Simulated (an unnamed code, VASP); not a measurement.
## One calculation of Sn2Sb3Te, two programs

```
Sn Sb Te
1.0
     4.46888    0.00000    0.00000
     0.00000    4.46888    0.00000
     0.00000    0.00000    8.95958
Sn Sb Te
2 3 1
Direct
  0.50000 0.00000 0.58966
  0.00000 0.50000 0.58966
  0.50000 0.50000 0.27671
  0.00000 0.00000 0.25950
  0.00000 0.00000 0.92767
  0.50000 0.50000 0.92785
```

Alike in both runs: functional PBE; k mesh 8 × 8 × 4; occupations gaussian, width 0.1 eV; no spin polarisation.

The unnamed code relaxed the structure, and its values are those at the end. VASP's run is a single point on that final structure, the one shown.

```csv
,VASP,unnamed code
version,VASP 6.6.1,unnamed code
potentials or method,"VASP PAW PBE potentials, release 64 (Sn_d, Sb, Te)","scalar-relativistic, plane waves, PAW"
plane-wave cutoff (eV),520,420
valence electrons in the cell,49,89
```

The unnamed code gave:

| Item | Value |
| --- | --- |
| gap on the k mesh at the Fermi level (eV) | none |
| pressure (GPa) | 0.0 |
| rms of the force components (eV/Å) | 0.003 |

Q: Estimate VASP's values.

A: gap on the k mesh at the Fermi level (eV): none; pressure (GPa): -0.1; rms of the force components (eV/Å): 0.007.

A gap of «none» marks a metal or a gap that the smearing closes. With one functional, cell and mesh, what is left measures potentials, basis and numerics. VASP's potentials hold 49 valence electrons a cell and the unnamed code's 89, so a difference there can come from the potentials and not from the codes.

Spin-orbit coupling is off throughout.

Time and hardware:

|  | unnamed code | VASP |
| --- | --- | --- |
| wall time | 243 s | not given |
| run on | 1 thread | 1 core |
| processor | Intel Xeon Platinum 8259CL (Skylake/Cascade Lake) | Intel Xeon 8259CL |
| launch command | `dft run input.yaml --threads 1 --pin off --max-ram 2560MiB --backend cpu --events-out ev --progress --plain --runs-dir out` | `mpirun -np 1 vasp_std > vasp.out` |

Each run was timed once on a shared host, so it is rough. The unnamed code's time covers its whole relaxation, of 5 steps. The unnamed code was a development build. These times show the scale of the cost.
